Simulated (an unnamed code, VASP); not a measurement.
BeAs3 in VASP and in the unnamed code

```xyz
8
Lattice="8.2690 0.0000 0.0000 -4.1345 7.1612 0.0000 0.0000 0.0000 3.5757" Properties=species:S:1:pos:R:3 pbc="T T T"
Be    0.0000    4.7741    0.8939
Be    4.1345    2.3871    2.6818
As    4.1345    3.8433    0.8939
As   -1.2611    5.5022    2.6818
As    2.8734    1.6590    0.8939
As    0.0000    3.3179    2.6818
As    5.3956    1.6590    0.8939
As    1.2611    5.5022    2.6818
```

Alike in both runs: task relaxation of cell and atoms; functional PBE; k mesh 3 × 3 × 6; occupations gaussian, width 0.1 eV; no spin polarisation.

```csv
,VASP,unnamed code
version,VASP 6.6.1,unnamed code
potentials or method,"VASP PAW PBE potentials, release 64 (Be, As)","scalar-relativistic, plane waves, PAW"
plane-wave cutoff (eV),600,420
valence electrons in the cell,34,94
```

```tsv
	VASP	unnamed code	unnamed code less VASP
gap on the k mesh at the Fermi level, each at its own relaxed structure (eV)	none	none	-
relaxed volume (Å³/atom)	26.55	25.86	-0.688
relaxed length of the cell vector where the two differ most in proportion (Å)	8.219	8.117	-0.1022
```

A gap of «none» marks a metal or a gap that the smearing closes. VASP's potentials hold 34 valence electrons a cell and the unnamed code's 94, so a difference there can come from the potentials and not from the codes.

Cost of the runs:

|  | VASP | unnamed code |
| --- | --- | --- |
| wall time | not given | 37 s |
| run on | 1 core | 1 thread |
| processor | Intel Xeon 8259CL | Arm Neoverse V2 |
| launch command | `mpirun -np 1 vasp_std > vasp.out` | `dft run input.yaml --threads 1 --pin off --max-ram 2560MiB --backend cpu --events-out ev --progress --plain --runs-dir out` |

Each run was timed once on a shared host, so it is rough. The unnamed code's time covers its whole relaxation, of 4 steps. The unnamed code was a development build. These times show the scale of the cost.
